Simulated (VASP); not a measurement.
The system is InP.

```
In P
1.0
     0.00000    2.95379    2.95379
     2.95379    0.00000    2.95379
     2.95379    2.95379    0.00000
In P
1 1
Direct
  0.00000 0.00000 0.00000
  0.25000 0.25000 0.25000
```

Base run:

- Program: VASP 6.6.1
- Functional: r2SCAN
- Potentials or basis: VASP PAW PBE potentials, release 64 (In_d, P)
- Cutoff: 550 eV
- k mesh: 6 × 6 × 6
- Occupations: gaussian, width 0.01 eV
- Spin: no spin polarisation

Its results: band gap on the k mesh 1.03 eV, direct; pressure -0.1 GPa.

**Question.** The run is repeated on the same cell with these changes: functional from r2SCAN to PBE; cutoff from 550 eV to 500 eV; k mesh from 6 × 6 × 6 to 16 × 16 × 16. What comes out?

**Answer.** Band gap on the k mesh 0.58 eV, direct; pressure 1.6 GPa.

Several settings changed at once, so the effect can't be laid on one alone.

Caveats: spin-orbit coupling is left out, which moves the levels of the heavy elements; the PAW data sets were made with another functional, which shifts forces and pressure a little (some runs).

A k mesh can miss the band edges.

Wall time of the runs with 2 atoms in the input: r2SCAN single point, 32 s; PBE single point, 81 s. They ran on one MPI rank of Intel Xeon Platinum 8375C (Ice Lake). Launch command: `mpirun -np 1 vasp_std > vasp.out`. This isn't a like-for-like benchmark. The hosts were shared with other jobs.
